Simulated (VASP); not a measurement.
Write the native input for VASP 6.6.1 that does the following.

```
Task                   : single point
Functional             : PBE
Dispersion             : D3(BJ)
Potentials or basis    : VASP PAW PBE potentials, release 64 (W_sv, Se)
Cutoff                 : 400 eV
k mesh                 : 6 × 6 × 1
Occupations            : gaussian, width 0.1 eV
Spin                   : no spin polarisation
Dipole correction      : yes
Further INCAR settings : ALGO = Normal; EDIFF = 1e-06; NBANDS = 20; NELMDL = -8
```

The structure of WSe2 lies in POSCAR:

```
WSe2
1.0
    3.2857530705      0.0000000000      0.0000000000
   -1.6428765352      2.8455456296      0.0000000000
    0.0000000000      0.0000000000     32.0000000000
W Se
1 2
Direct
    0.0000000000      0.0000000000      0.5000000000
    0.3333333333      0.6666666667      0.5526360829
    0.3333333333      0.6666666667      0.4473639171
```

These files were run (other wordings do the same):

INCAR

```
PREC     = Accurate       # precision mode
ENCUT    = 400            # plane-wave cutoff, eV
EDIFF    = 1E-6           # SCF threshold, eV
ISMEAR   = 0              # smearing method
SIGMA    = 0.1            # smearing width, eV
LREAL    = False          # projectors in reciprocal space
LASPH    = True           # aspherical terms in the spheres
NELM     = 120            # most SCF steps
ALGO     = Normal         # electronic algorithm
ISIF     = 2              # what is computed and relaxed
LWAVE    = False          # write WAVECAR
LCHARG   = True           # write CHGCAR
LDIPOL   = True         
IDIPOL   = 3            
DIPOL    = 0.5 0.5 0.500
GGA      = PE             # functional
IVDW     = 12             # dispersion correction
LELF     = True           # ELF
LVHAR    = True         
LVACPOTAV= True         
NBANDS   = 20             # bands
GGA_COMPAT= False        
NELMDL   = -8
```

KPOINTS

```
Automatic mesh
0
Gamma
  6 6 1
```

Potentials or basis: VASP PAW PBE potentials, release 64 (W_sv, Se).

Command:

```sh
$ cat potpaw_PBE.64/W_sv/POTCAR potpaw_PBE.64/Se/POTCAR > POTCAR
$ mpirun -np 1 vasp_std > vasp.out
```

It gave:

| Quantity | Value |
| --- | --- |
| Largest force | 0.054 eV/Å |
| Band gap on the k mesh | 1.65 eV (least direct gap 1.67 eV) |
| Dispersion energy per atom | -0.337 eV |

Caveat: spin-orbit coupling is left out, which moves the levels of the heavy elements.

Run time: 67 s on 1 thread of Intel Xeon 8481C (shared host), peak memory 0.34 GiB.
